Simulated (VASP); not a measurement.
# Ti2TeS (P-6m2) in VASP: further runs, part 2 of 2

VASP 6.6.1. The steps go on from the part before.

### 5 Single point, r2SCAN

Contents of POSCAR:

```
Ti2TeS
1.0
    3.4603692771      0.0000000000      0.0000000000
   -1.7301846385      2.9967677004      0.0000000000
    0.0000000000      0.0000000000      6.9301083402
Ti Te S
2 1 1
Direct
    0.3333333333      0.6666666667      0.7204749334
    0.3333333333      0.6666666667      0.2795250666
    0.0000000000      0.0000000000      0.0000000000
    0.0000000000      0.0000000000      0.5000000000
```

Contents of INCAR.step1:

```
PREC = Accurate
ENCUT = 550
ISMEAR = 0
SIGMA = 0.1
LREAL = F
LASPH = T
NELM = 120
NBANDS = 26
GGA = PE
ALGO = Normal
EDIFF = 1E-5
LWAVE = T
LCHARG = F
GGA_COMPAT = F
```

Contents of INCAR.step2:

```
PREC = Accurate
ENCUT = 550
EDIFF = 1E-6
ISMEAR = 0
SIGMA = 0.1
LREAL = F
LASPH = T
NELM = 120
ALGO = Normal
ISIF = 2
LWAVE = F
LCHARG = F
METAGGA = R2SCAN
LMIXTAU = T
NBANDS = 26
ISTART = 1
GGA_COMPAT = F
```

Contents of KPOINTS:

```
Automatic mesh
0
Gamma
  12 12 6
```

Potentials or basis: VASP PAW PBE potentials, release 64 (Ti_sv, Te, S).

On the command line:

```sh
> cat potpaw_PBE.64/Ti_sv/POTCAR potpaw_PBE.64/Te/POTCAR potpaw_PBE.64/S/POTCAR > POTCAR
> cp INCAR.step1 INCAR
> mpirun -np 1 vasp_std > vasp.out
> cp INCAR.step2 INCAR
> mpirun -np 1 vasp_std > vasp.out
```

OUTCAR:

```text
PREC = Accurate
   ENCUT = 550
   EDIFF = 1E-6
   ISMEAR = 0
   LREAL = F
   LASPH = T
   NELM = 120
   ISIF = 2
   METAGGA = R2SCAN
   ISTART = 1

 ion  position               nearest neighbor table
   1  0.333  0.667  0.720-   4 2.52   4 2.52   4 2.52   3 2.78   3 2.78   3 2.78
   2  0.333  0.667  0.280-   4 2.52   4 2.52   4 2.52   3 2.78   3 2.78   3 2.78
   3  0.000  0.000  0.000-   1 2.78   2 2.78   1 2.78   2 2.78   1 2.78   2 2.78
   4  0.000  0.000  0.500-   1 2.52   2 2.52   1 2.52   2 2.52   1 2.52   2 2.52

  LATTYP: Found a hexagonal cell.
 ALAT       =     3.4603692771
 C/A-ratio  =     2.0027077416

  Lattice vectors:

 A1 = (   3.4603692771,   0.0000000000,   0.0000000000)
 A2 = (  -1.7301846385,   2.9967677004,   0.0000000000)
 A3 = (   0.0000000000,   0.0000000000,   6.9301083402)

Analysis of symmetry for initial positions (statically):
=====================================================================
 Subroutine PRICEL returns:
 Original cell was already a primitive cell.

 Routine SETGRP: Setting up the symmetry group for a
 hexagonal supercell.

 Subroutine GETGRP returns: Found 12 space group operations
 (whereof 12 operations were pure point group operations)
 out of a pool of 24 trial point group operations.

The static configuration has the point symmetry D_3h.

Analysis of symmetry for dynamics (positions and initial velocities):
=====================================================================
 Subroutine PRICEL returns:
 Original cell was already a primitive cell.

 Routine SETGRP: Setting up the symmetry group for a
 hexagonal supercell.

 Subroutine GETGRP returns: Found 12 space group operations
 (whereof 12 operations were pure point group operations)
 out of a pool of 24 trial point group operations.

The dynamic configuration has the point symmetry D_3h.

 Subroutine INISYM returns: Found 12 space group operations
 (whereof 12 operations are pure point group operations),
 and found     1 'primitive' translations

----------------------------------------------------------------------------------------

                                     Primitive cell

  volume of cell :      71.8647

  direct lattice vectors                    reciprocal lattice vectors
     3.460369277  0.000000000  0.000000000     0.288986498  0.166846433  0.000000000
    -1.730184638  2.996767700  0.000000000     0.000000000  0.333692865  0.000000000
     0.000000000  0.000000000  6.930108340     0.000000000  0.000000000  0.144297888

  length of vectors
     3.460369277  3.460369277  6.930108340     0.333692865  0.333692865  0.144297888

  position of ions in fractional coordinates (direct lattice)
     0.333333333  0.666666667  0.720474933
     0.333333333  0.666666667  0.279525067
     0.000000000  0.000000000  0.000000000
     0.000000000  0.000000000  0.500000000

  ion indices of the primitive-cell ions
   primitive index   ion index
                 1           1
                 2           2
                 3           3
                 4           4

----------------------------------------------------------------------------------------

 KPOINTS: Automatic mesh

Automatic generation of k-mesh.
 Grid dimensions read from file:
 generate k-points for:   12   12    6

 Generating k-lattice:

  Cartesian coordinates                     Fractional coordinates (reciprocal lattice)
     0.024082208  0.013903869  0.000000000     0.083333333  0.000000000  0.000000000
     0.000000000  0.027807739  0.000000000     0.000000000  0.083333333  0.000000000
     0.000000000  0.000000000  0.024049648     0.000000000  0.000000000  0.166666667

  Length of vectors
     0.027807739  0.027807739  0.024049648

  Shift w.r.t. Gamma in fractional coordinates (k-lattice)
     0.000000000  0.000000000  0.000000000

 Subroutine IBZKPT returns following result:
 ===========================================

 Found     76 irreducible k-points:

 Following reciprocal coordinates:
            Coordinates               Weight
  0.000000  0.000000  0.000000      1.000000
  0.083333  0.000000  0.000000      6.000000
  0.166667  0.000000  0.000000      6.000000
  0.250000  0.000000  0.000000      6.000000
  0.333333  0.000000  0.000000      6.000000
  0.416667  0.000000  0.000000      6.000000
[... 16 lines left out ...]
  0.250000  0.000000  0.166667     12.000000
  0.333333  0.000000  0.166667     12.000000
 [... further k-points ...]
   k-points           NKPTS =     76   k-points in BZ     NKDIM =     76   number of bands    NBANDS=     26
   number of dos      NEDOS =    301   number of ions     NIONS =      4
   total plane-waves  NPLWV =  42336
   dimension x,y,z NGX =    28 NGY =   28 NGZ =   54
   dimension x,y,z NGXF=    56 NGYF=   56 NGZF=  108
   ions per type =               2   1   1
   NGX,Y,Z   is equivalent  to a cutoff of  13.45, 13.45, 12.95 a.u.
   NGXF,Y,Z  is equivalent  to a cutoff of  26.90, 26.90, 25.91 a.u.
 SYSTEM =  unknown system
   PREC   = accura    normal or accurate (medium, high low for compatibility)
   ISTART =      1    job   : 0-new  1-cont  2-samecut
   ICHARG =      0    charge: 1-file 2-atom 10-const
   ISPIN  =      1    spin polarized calculation?
   LNONCOLLINEAR =      F non collinear calculations
   LSORBIT =      F    spin-orbit coupling
   LASPH  =      T    aspherical Exc in radial PAW
   ENCUT  =  550.0 eV  40.42 Ry    6.36 a.u.   6.62  6.62 13.25*2*pi/ulx,y,z
   NELM   =    120;   NELMIN=  2; NELMDL=  0     # of ELM steps
   EDIFF  = 0.1E-05   stopping-criterion for ELM
   LREAL  =      F    real-space projection
   EDIFFG = 0.1E-04   stopping-criterion for IOM
   NSW    =      0    number of steps for IOM
   IBRION =     -1    ionic relax: 0-MD 1-quasi-New 2-CG
   NFREE  =      0    steps in history (QN), initial steepest desc. (CG)
   ISIF   =      2    stress and relaxation
   ISYM   =      2    0-nonsym 1-usesym 2-fastsym
   POTIM  = 0.5000    time-step for ionic-motion
   TEBEG  =    0.0;   TEEND  =   0.0 temperature during run
   PSTRESS=    0.0 pullay stress
   NELECT =      36.0000    total number of electrons
   NUPDOWN=      -1.0000    fix difference up-down
   EMIN   =  10.00;   EMAX   =-10.00  energy-range for DOS
   EFERMI =   0.00;   METHOD = LEGACY
   ISMEAR =     0;   SIGMA  =   0.10  broadening in eV -4-tet -1-fermi 0-gaus
   EFERMI_NEDOS =   21; number of points for ismear=-14 and -15
   IALGO  =     38    algorithm
   IMIX   =      4    mixing-type and parameters
     AMIX     =   0.40;   BMIX     =  1.00
     AMIX_MAG =   1.60;   BMIX_MAG =  1.00
  volume/ion in A,a.u.               =      17.97       121.24
  Fermi-wavevector in a.u.,A,eV,Ry     =   1.300181  2.456986 23.000249  1.690471
  Thomas-Fermi vector in A             =   2.431397
   LORBIT       =      0    0 simple, 1 ext, 2 COOP (PROOUT), +10 PAW based schemes
   METAGGA = R2SCAN    functional components
   LHFCALC =     F    Hartree Fock is set to
   AEXX    =    0.0000 exact exchange contribution
   IVDW    =     0    specifies the selected vdW correction
   LEPSILON=     F    determine dielectric tensor
   LRPA    =     F    only Hartree local field effects (RPA)
 non-spin polarized calculation
 Gauss-broadening in eV      SIGMA  =   0.10
  energy-cutoff  :      550.00
  volume of cell :       71.86
 maximum number of plane-waves:      2139
 NGX is ok and might be reduce to    28
   NGX = 13   NGY = 13   NGZ = 27

 number of electron      35.9999999 magnetization

 Free energy of the ion-electron system (eV)
  ---------------------------------------------------
  ext. energy  EPLUGINS =         0.00000000
  ---------------------------------------------------
  free energy    TOTEN  =       -63.75613925 eV

  energy without entropy =      -63.74807441  energy(sigma->0) =      -63.75210683

 E-fermi :   9.8745     XC(G=0): -11.9801

 val. band max:        9.8730295122   @ k =   0.0833   0.0000   0.1667
 cond. band min:       9.8802512932   @ k =   0.0833   0.0000   0.3333
 fundamental gap:      0.0072217809
 Fermi energy:         9.8744534189

 k-point     1 :       0.0000    0.0000    0.0000
  band No.  band energies     occupation
      1     -49.9774      2.00000
      2     -49.9639      2.00000
      3     -25.3995      2.00000
      4     -25.2455      2.00000
      5     -25.1253      2.00000
      6     -25.1253      2.00000
[... 685 lines left out ...]
     25      12.4599      0.00000
     26      13.3656      0.00000

 [... further k-points ...]

------------------------ aborting loop because EDIFF is reached ----------------------------------------

  FORCE on cell =-STRESS in cart. coord.  units (eV):
  Direction    XX          YY          ZZ          XY          YZ          ZX
  --------------------------------------------------------------------------------------
  -------------------------------------------------------------------------------------
  Total       -0.0461864     -0.0461864     -0.2417390     -0.0000000      0.0000000      0.0000000
  in kB       -1.0296963     -1.0296963     -5.3894155     -0.0000000      0.0000000      0.0000000
  external PRESSURE =      -2.4829360 kB  Pullay stress =       0.0000000 kB

 VOLUME and BASIS-vectors are now :
 -----------------------------------------------------------------------------
  energy-cutoff  :      550.00
  volume of cell :       71.86
      direct lattice vectors                 reciprocal lattice vectors
     3.460369277  0.000000000  0.000000000     0.288986498  0.166846433  0.000000000
    -1.730184638  2.996767700  0.000000000     0.000000000  0.333692865  0.000000000
     0.000000000  0.000000000  6.930108340     0.000000000  0.000000000  0.144297888

 POSITION                                       TOTAL-FORCE (eV/Angst)
 -----------------------------------------------------------------------------------
     -0.00000      1.99785      4.99297        -0.000000     -0.000000      0.085302
     -0.00000      1.99785      1.93714        -0.000000      0.000000     -0.085302
      0.00000      0.00000      0.00000         0.000000     -0.000000      0.000000
      0.00000      0.00000      3.46505        -0.000000     -0.000000      0.000000
 -----------------------------------------------------------------------------------
    total drift:                                0.000001     -0.000001     -0.000000

  FREE ENERGIE OF THE ION-ELECTRON SYSTEM (eV)
  ---------------------------------------------------
  free  energy   TOTEN  =       -63.7561392484 eV

  energy  without entropy=      -63.7480744051  energy(sigma->0) =      -63.75210683
```

Run time: 11 min. Hardware: 1 thread of Intel Xeon 8259CL, shared host; peak memory 0.31 GiB.

What came out:

```yaml
Free_energy: -63.7561 eV
Pressure: -0.2 GPa
Largest_force: 0.085 eV/Å
Band_gap_on_the_k_mesh: zero (bands 18 and 19 overlap by 0.36 eV)
```

Forces on the atoms (eV/Å):
```
Ti   0.000  0.000  0.085
Ti   0.000  0.000 -0.085
Te   0.000  0.000  0.000
S    0.000  0.000  0.000
```

Caveat: the PAW data sets were made with another functional, which shifts forces and pressure a little; spin-orbit coupling is left out, which moves the levels of the heavy elements.

### 6 Overview

| task | level | spin | cell | k mesh | cutoff (eV) | smearing | gap on the mesh (eV) | pressure (GPa) | largest force (eV/Å) |
| --- | --- | --- | --- | --- | --- | --- | --- | --- | --- |
| single point | PBE | off | a = 3.460, b = 5.994, c = 6.930 Å, 8 atoms, atomic positions A | 6 × 4 × 4 | 500 | gaussian 0.2 eV | none | 0.1 | 0.03 |
| relaxation of cell and atoms | PBE | collinear | relaxed from a = 3.235, b = 3.235, c = 8.793 Å, angles 90.0, 90.0, 120.0°, 4 atoms, atomic positions B | 5 × 5 × 2 | 500 | gaussian 0.15 eV | none | -0.1 | - |
| single point | r2SCAN | off | a = 3.446, b = 3.446, c = 6.970 Å, angles 90.0, 90.0, 120.0°, 4 atoms, atomic positions C | 12 × 12 × 6 | 550 | gaussian 0.1 eV | none | -0.3 | 0.08 |
| single point | r2SCAN | off | a = 3.460, b = 3.460, c = 6.930 Å, angles 90.0, 90.0, 120.0°, 4 atoms, atomic positions D | 12 × 12 × 6 | 550 | gaussian 0.1 eV | none | -0.2 | 0.09 |

Alike in all rows: potentials or basis VASP PAW PBE potentials, release 64 (Ti_sv, Te, S).

Caveats: some runs use coarse meshes; spin-orbit coupling is left out, which moves the levels of the heavy elements; the PAW data sets were made with another functional, which shifts forces and pressure a little (at least some runs).

Total energies depend on the potentials used, so only differences within one code and one set of settings carry meaning.
